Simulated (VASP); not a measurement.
Set up this calculation in VASP 6.6.1, as the native input.

```
Task                   : single point
Functional             : PBE
Potentials or basis    : VASP PAW PBE potentials, release 64 (Y_sv, B)
Cutoff                 : 500 eV
k mesh                 : 8 × 8 × 8
Occupations            : gaussian, width 0.1 eV
Spin                   : no spin polarisation
Dipole correction      : no
Further INCAR settings : ALGO = Normal; EDIFF = 1e-06; NBANDS = 26
```

The structure of YB7 lies in POSCAR:

```
YB7
1.0
    4.6265281995      0.0000000000      0.0000000000
    0.0000000000      4.6265281995      0.0000000000
    0.0000000000      0.0000000000      4.6265281995
Y B
1 7
Direct
    0.0000000000      0.0000000000      0.0000000000
    0.5000000000      0.5000000000      0.5000000000
    0.8381403097      0.5000000000      0.5000000000
    0.1618596903      0.5000000000      0.5000000000
    0.5000000000      0.8381403097      0.5000000000
    0.5000000000      0.1618596903      0.5000000000
    0.5000000000      0.5000000000      0.8381403097
    0.5000000000      0.5000000000      0.1618596903
```

The cell was generated, and may not be a known phase.

These files were run (other wordings do the same):

INCAR

```
PREC = Accurate ; ENCUT = 500
EDIFF = 1E-6 ; ISMEAR = 0
SIGMA = 0.1 ; LREAL = F
LASPH = T ; NELM = 120
ALGO = Normal ; ISIF = 2
LWAVE = F ; LCHARG = F
GGA = PE ; NBANDS = 26
GGA_COMPAT = F
```

KPOINTS

```
regular mesh
0
Gamma
  8 8 8
```

Potentials or basis: VASP PAW PBE potentials, release 64 (Y_sv, B).

Run with:

```console
$ cat potpaw_PBE.64/Y_sv/POTCAR potpaw_PBE.64/B/POTCAR > POTCAR
$ mpirun -np 1 vasp_std > vasp.out
```

It gave:

* Pressure: -0.1 GPa
* Largest force: 0.010 eV/Å
* Band gap on the k mesh: zero (bands 16 and 17 overlap by 2.69 eV)

Run time: 79 s on 1 thread of Intel Xeon 8481C, on a shared host, peak memory 0.25 GiB.
